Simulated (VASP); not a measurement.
A run of VASP 6.6.1 is set up as follows.

The input INCAR:

```
ALGO = Fast ; EDIFF = 1E-6
ENCUT = 520 ; GGA = PS
ISIF = 2 ; ISMEAR = 0
ISPIN = 2 ; KPAR = 4
LASPH = T ; LCHARG = F
LMAXMIX = 4 ; LORBIT = 11
LREAL = F ; LWAVE = F
MAGMOM = 0 0.2 0.2 0.2 ; NBANDS = 26
NELM = 150 ; PREC = Accurate
SIGMA = 0.15
```

The input KPOINTS:

```
k-points
0
Gamma
  12 12 12
```

Contents of POSCAR:

```
TaO3
1.0
    3.9232452427     -0.0392324524      0.0000000000
   -0.0392324524      3.9232452427      0.0000000000
    0.0000000000      0.0000000000      3.9232452427
Ta O
1 3
Direct
    0.5000000000      0.5000000000      0.5000000000
    0.0000000000      0.5000000000      0.5000000000
    0.5000000000      0.5000000000      0.0000000000
    0.5000000000      0.0000000000      0.5000000000
```

Potentials or basis: VASP PAW PBE potentials, release 64 (Ta_pv, O).

Command:

```bash
$ cat potpaw_PBE.64/Ta_pv/POTCAR potpaw_PBE.64/O/POTCAR > POTCAR
$ mpirun -np 4 vasp_std > vasp.out
```

(1) Predict the net moment.

(2) Estimate the site moments.

(3) What does it give for the pressure?

Answers

(1) 0.89 μB per cell.

(2) Ta -0.09; O +0.28, +0.27 (each value once) μB.

(3) 0.9 GPa.

Caveat: the cell differs from its parent crystal (strain -0.0200 x Voigt [0, 0, 0, 0, 0, 1]); a moment this small can come from the mesh or the smearing; the PAW data sets were made with another functional, which shifts forces and pressure a little.

Time and hardware: the PBEsol single point behind this (4 atoms in its input) needed 5.9 min of wall time on 4 MPI ranks of virtual AMD Turin. The host was shared, so the time is rough.
